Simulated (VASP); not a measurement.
# LiH (P3m1) in VASP: a series of runs, part 2 of 2

VASP 6.6.1. Earlier steps stand in the parts before.

## 4. Single point, PBEsol (the distance across one plane changed)

File INCAR:

```
  ALGO = Normal
  EDIFF = 1E-6
  ENCUT = 520
  GGA = PS
  ISIF = 2
  ISMEAR = 0
  LASPH = T
  LCHARG = F
  LREAL = F
  LWAVE = F
  NBANDS = 24
  NELM = 80
  PREC = Accurate
  SIGMA = 0.05
```

File KPOINTS:

```
k-points
0
Gamma
  9 9 2
```

File POSCAR:

```
LiH
1.0
    1.9895719486     -1.9895719486      0.0000000000
    1.9895719486      0.0000000000     -1.9895719486
   11.4223894093     11.4223894093     11.4223894093
Li H
6 6
Direct
    1.0000000000      0.0000000000      0.2612726476
    0.3333333333      0.3333333333      0.1451514709
    0.6666666667      0.6666666667      0.3773938243
    1.0000000000      1.0000000000      0.6096361777
    0.3333333333      0.3333333333      0.4935150010
    0.6666666667      0.6666666667      0.0290302942
    0.6666666667      0.6666666667      0.2032120592
    0.0000000000      0.0000000000      0.0870908825
    0.3333333333      0.3333333333      0.3193332359
    0.6666666667      0.6666666667      0.5515755894
    1.0000000000      1.0000000000      0.4354544127
    0.3333333333      0.3333333333      0.6676967661
```

Potentials or basis: VASP PAW PBE potentials, release 64 (Li_sv, H).

Launch:

```console
cat potpaw_PBE.64/Li_sv/POTCAR potpaw_PBE.64/H/POTCAR > POTCAR
mpirun -np 1 vasp_std > vasp.out
```

OUTCAR:

```text
EDIFF = 1E-6
   ENCUT = 520
   GGA = PS
   ISIF = 2
   ISMEAR = 0
   LASPH = T
   LREAL = F
   NELM = 80
   PREC = Accurate

 ion  position               nearest neighbor table
   1  0.000  0.000  0.261-
   2  0.333  0.333  0.145-
   3  0.667  0.667  0.377-
   4  0.000  0.000  0.610-
   5  0.333  0.333  0.494-
   6  0.667  0.667  0.029-
   7  0.667  0.667  0.203-
   8  0.000  0.000  0.087-
   9  0.333  0.333  0.319-
  10  0.667  0.667  0.552-
  11  0.000  0.000  0.435-
  12  0.333  0.333  0.668-

  LATTYP: Found a hexagonal cell.
 ALAT       =     2.8136796330
 C/A-ratio  =     7.0314184204

  Lattice vectors:

 A1 = (  -1.9895719486,   0.0000000000,   1.9895719486)
 A2 = (   1.9895719486,  -1.9895719486,  -0.0000000000)
 A3 = (  11.4223894093,  11.4223894093,  11.4223894093)

Analysis of symmetry for initial positions (statically):
=====================================================================
 Subroutine PRICEL returns:
 Original cell was already a primitive cell.

 Routine SETGRP: Setting up the symmetry group for a
 hexagonal supercell.

 Subroutine GETGRP returns: Found  6 space group operations
 (whereof  6 operations were pure point group operations)
 out of a pool of 24 trial point group operations.

The static configuration has the point symmetry C_3v.

Analysis of symmetry for dynamics (positions and initial velocities):
=====================================================================
 Subroutine PRICEL returns:
 Original cell was already a primitive cell.

 Routine SETGRP: Setting up the symmetry group for a
 hexagonal supercell.

 Subroutine GETGRP returns: Found  6 space group operations
 (whereof  6 operations were pure point group operations)
 out of a pool of 24 trial point group operations.

The dynamic configuration has the point symmetry C_3v.

 Subroutine INISYM returns: Found  6 space group operations
 (whereof  6 operations are pure point group operations),
 and found     1 'primitive' translations

----------------------------------------------------------------------------------------

                                     Primitive cell

  volume of cell :     135.6430

  direct lattice vectors                    reciprocal lattice vectors
     1.989571949 -1.989571949  0.000000000     0.167540226 -0.335080451  0.167540226
     1.989571949  0.000000000 -1.989571949     0.167540226  0.167540226 -0.335080451
    11.422389409 11.422389409 11.422389409     0.029182452  0.029182452  0.029182452

  length of vectors
     2.813679633  2.813679633 19.784158801     0.410388064  0.410388064  0.050545490

  position of ions in fractional coordinates (direct lattice)
     0.000000000  0.000000000  0.261272648
     0.333333333  0.333333333  0.145151471
     0.666666667  0.666666667  0.377393824
     0.000000000  0.000000000  0.609636178
[... 54 lines left out ...]
  0.222222  0.000000  0.000000      6.000000
  0.333333  0.000000  0.000000      6.000000
  0.444444  0.000000  0.000000      6.000000
  0.222222  0.111111 -0.000000      6.000000
[... 16 lines left out ...]
 -0.444444  0.222222  0.500000     12.000000
 -0.333333  0.333333  0.500000      2.000000
   k-points           NKPTS =     24   k-points in BZ     NKDIM =     24   number of bands    NBANDS=     24
   number of dos      NEDOS =    301   number of ions     NIONS =     12
   total plane-waves  NPLWV =  86400
   dimension x,y,z NGX =    24 NGY =   24 NGZ =  150
   dimension x,y,z NGXF=    48 NGYF=   48 NGZF=  300
   ions per type =               6   6
   NGX,Y,Z   is equivalent  to a cutoff of  14.18, 14.18, 12.60 a.u.
   NGXF,Y,Z  is equivalent  to a cutoff of  28.36, 28.36, 25.21 a.u.
 SYSTEM =  unknown system
   PREC   = accura    normal or accurate (medium, high low for compatibility)
   ISTART =      0    job   : 0-new  1-cont  2-samecut
   ICHARG =      2    charge: 1-file 2-atom 10-const
   ISPIN  =      1    spin polarized calculation?
   LNONCOLLINEAR =      F non collinear calculations
   LSORBIT =      F    spin-orbit coupling
   LASPH  =      T    aspherical Exc in radial PAW
   ENCUT  =  520.0 eV  38.22 Ry    6.18 a.u.   5.23  5.23 36.79*2*pi/ulx,y,z
   NELM   =     80;   NELMIN=  2; NELMDL= -5     # of ELM steps
   EDIFF  = 0.1E-05   stopping-criterion for ELM
   LREAL  =      F    real-space projection
   EDIFFG = 0.1E-04   stopping-criterion for IOM
   NSW    =      0    number of steps for IOM
   IBRION =     -1    ionic relax: 0-MD 1-quasi-New 2-CG
   NFREE  =      0    steps in history (QN), initial steepest desc. (CG)
   ISIF   =      2    stress and relaxation
   ISYM   =      2    0-nonsym 1-usesym 2-fastsym
   POTIM  = 0.5000    time-step for ionic-motion
   TEBEG  =    0.0;   TEEND  =   0.0 temperature during run
   PSTRESS=    0.0 pullay stress
   NELECT =      24.0000    total number of electrons
   NUPDOWN=      -1.0000    fix difference up-down
   EMIN   =  10.00;   EMAX   =-10.00  energy-range for DOS
   EFERMI =   0.00;   METHOD = LEGACY
   ISMEAR =     0;   SIGMA  =   0.05  broadening in eV -4-tet -1-fermi 0-gaus
   EFERMI_NEDOS =   21; number of points for ismear=-14 and -15
   IALGO  =     38    algorithm
   IMIX   =      4    mixing-type and parameters
     AMIX     =   0.40;   BMIX     =  1.00
     AMIX_MAG =   1.60;   BMIX_MAG =  1.00
  volume/ion in A,a.u.               =      11.30        76.28
  Fermi-wavevector in a.u.,A,eV,Ry     =   0.919065  1.736780 11.492567  0.844680
  Thomas-Fermi vector in A             =   2.044217
   LORBIT       =      0    0 simple, 1 ext, 2 COOP (PROOUT), +10 PAW based schemes
   GGA     = PS    functional components
   LHFCALC =     F    Hartree Fock is set to
   AEXX    =    0.0000 exact exchange contribution
   IVDW    =     0    specifies the selected vdW correction
   LEPSILON=     F    determine dielectric tensor
   LRPA    =     F    only Hartree local field effects (RPA)
 non-spin polarized calculation
 Gauss-broadening in eV      SIGMA  =   0.05
  energy-cutoff  :      520.00
  volume of cell :      135.64
 maximum number of plane-waves:      3678
 NGX is ok and might be reduce to    24

 number of electron      23.9999994 magnetization

 Free energy of the ion-electron system (eV)
  ---------------------------------------------------
  ext. energy  EPLUGINS =         0.00000000
  ---------------------------------------------------
  free energy    TOTEN  =       -34.48009185 eV

  energy without entropy =      -34.47573638  energy(sigma->0) =      -34.47791411

 E-fermi :  -0.2635     XC(G=0):  -6.8935

 val. band max:       -0.2842723666   @ k =   0.2222   0.0000   0.5000
 cond. band min:      -0.2543135019   @ k =  -0.4444   0.1111   0.5000
 fundamental gap:      0.0299588647
 Fermi energy:        -0.2635249585

 k-point     1 :       0.0000    0.0000    0.0000
  band No.  band energies     occupation
      1     -47.0414      2.00000
      2     -46.4871      2.00000
      3     -45.9139      2.00000
      4     -45.3418      2.00000
      5     -44.7616      2.00000
      6     -43.9244      2.00000
[... 637 lines left out ...]
     23       5.7435      0.00000
     24       7.2965      0.00000

------------------------ aborting loop because EDIFF is reached ----------------------------------------

  FORCE on cell =-STRESS in cart. coord.  units (eV):
  Direction    XX          YY          ZZ          XY          YZ          ZX
  --------------------------------------------------------------------------------------
  -------------------------------------------------------------------------------------
  Total       -0.3264883     -0.3264883     -0.3264883      0.1154909      0.1154909      0.1154909
  in kB       -3.8563872     -3.8563872     -3.8563872      1.3641460      1.3641460      1.3641460
  external PRESSURE =      -3.8563872 kB  Pullay stress =       0.0000000 kB

 VOLUME and BASIS-vectors are now :
 -----------------------------------------------------------------------------
  energy-cutoff  :      520.00
  volume of cell :      135.64
      direct lattice vectors                 reciprocal lattice vectors
     1.989571949 -1.989571949  0.000000000     0.167540226 -0.335080451  0.167540226
     1.989571949  0.000000000 -1.989571949     0.167540226  0.167540226 -0.335080451
    11.422389409 11.422389409 11.422389409     0.029182452  0.029182452  0.029182452

 POSITION                                       TOTAL-FORCE (eV/Angst)
 -----------------------------------------------------------------------------------
      2.98436      2.98436      2.98436         0.157129      0.157129      0.157129
      2.98436      0.99479      0.99479         0.217749      0.217749      0.217749
      6.96350      2.98436      2.98436         0.145187      0.145187      0.145187
      6.96350      6.96350      6.96350         0.286569      0.286569      0.286569
      6.96350      4.97393      4.97393         0.130543      0.130543      0.130543
      2.98436     -0.99479     -0.99479         0.047212      0.047212      0.047212
      4.97393      0.99479      0.99479        -0.153382     -0.153382     -0.153382
      0.99479      0.99479      0.99479        -0.197953     -0.197953     -0.197953
      4.97393      2.98436      2.98436        -0.148719     -0.148719     -0.148719
      8.95307      4.97393      4.97393        -0.191992     -0.191992     -0.191992
      4.97393      4.97393      4.97393        -0.151029     -0.151029     -0.151029
      8.95307      6.96350      6.96350        -0.141313     -0.141313     -0.141313
 -----------------------------------------------------------------------------------
    total drift:                                0.000152      0.000152      0.000152

  FREE ENERGIE OF THE ION-ELECTRON SYSTEM (eV)
  ---------------------------------------------------
  free  energy   TOTEN  =       -34.4800918451 eV

  energy  without entropy=      -34.4757363820  energy(sigma->0) =      -34.47791411
```

Run time: 2.9 min. Hardware: 1 thread of Oxide Virtual Turin-like, shared host; peak memory 0.26 GiB.

Results:

```
Free energy            : -34.4801 eV
Largest force          : 0.496 eV/Å
Band gap on the k mesh : zero (bands 12 and 13 overlap by 1.11 eV)
```

Forces on the atoms (eV/Å):
```
Li   0.157  0.157  0.157
Li   0.218  0.218  0.218
Li   0.145  0.145  0.145
Li   0.287  0.287  0.287
Li   0.131  0.131  0.131
Li   0.047  0.047  0.047
H   -0.153 -0.153 -0.153
H   -0.198 -0.198 -0.198
H   -0.149 -0.149 -0.149
H   -0.192 -0.192 -0.192
H   -0.151 -0.151 -0.151
H   -0.141 -0.141 -0.141
```

Caveat: the cell differs from its parent crystal (the distance across one plane changed); the cutoff is under 1.25 times the usual one of these potentials, so pressure, stress and relaxed cells hold a basis-set (Pulay) error; the PAW data sets were made with another functional, which shifts forces and pressure a little.

## 5. Overview

```csv
cell,gap on the mesh (eV),largest force (eV/Å)
"a = 2.814, b = 2.814, c = 16.784 Å, angles 90.0, 90.0, 60.0°, 12 atoms",none,0.53
"a = 2.814, b = 2.814, c = 18.284 Å, angles 90.0, 90.0, 60.0°, 12 atoms",none,0.50
"a = 2.814, b = 2.814, c = 19.784 Å, angles 90.0, 90.0, 60.0°, 12 atoms",none,0.50
```

Alike in all rows: task single point; level PBEsol; potentials or basis VASP PAW PBE potentials, release 64 (Li_sv, H); no spin polarisation; k mesh 9 × 9 × 2; cutoff (eV) 520; smearing gaussian 0.05 eV.

Caveats: the cutoff is under 1.25 times the usual one of these potentials, so pressure, stress and relaxed cells hold a basis-set (Pulay) error; the PAW data sets were made with another functional, which shifts forces and pressure a little.

Total energies depend on the potentials used, so only differences within one code and one set of settings carry meaning.

The gap in the log of VASP goes by the Fermi energy; the results here count the filled bands.